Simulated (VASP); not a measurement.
Input of a VASP 6.6.1 run:

Contents of INCAR:

```
ALGO = Normal
EDIFF = 1E-6
EDIFFG = -0.01
ENCUT = 600
GGA = CA
IBRION = 2
ISIF = 3
ISMEAR = -1
LASPH = T
LCHARG = F
LREAL = F
LWAVE = F
NELM = 60
NSW = 80
PREC = Accurate
SIGMA = 0.1
```

Contents of KPOINTS:

```
k-points
0
Gamma
  11 11 3
```

POSCAR

```
Mg
1.0
    3.2030520135      0.0000000000      0.0000000000
   -1.6015260067      2.7739244133      0.0000000000
    0.0000000000      0.0000000000     10.4611678760
Mg
4
Direct
    0.0000000000      0.0000000000      0.0000000000
    0.0000000000      0.0000000000      0.5000000000
    0.3333333333      0.6666666667      0.2500000000
    0.6666666667      0.3333333333      0.7500000000
```

Potentials or basis: VASP PAW LDA potentials, release 64 (Mg).

Launch:

```console
$ cat potpaw_LDA.64/Mg/POTCAR > POTCAR
$ mpirun -np 1 vasp_std > vasp.out
```

(1) What does it give for the relaxed cell?

(2) What does it give for the space group after relaxing (to 0.1 Å)?

(3) Predict the band gap on the k mesh.

## Answers

(1) a = 3.124 Å, b = 3.124 Å, c = 10.167 Å, α = 90.00°, β = 90.00°, γ = 120.00°.

(2) P6_3/mmc (No. 194).

(3) zero (bands 4 and 5 overlap by 2.24 eV).

Cost: the LDA cell relaxation behind this (4 atoms in its input) took 25 s on one MPI rank of Intel Xeon 8481C. The host was shared with other jobs, which can slow a run.
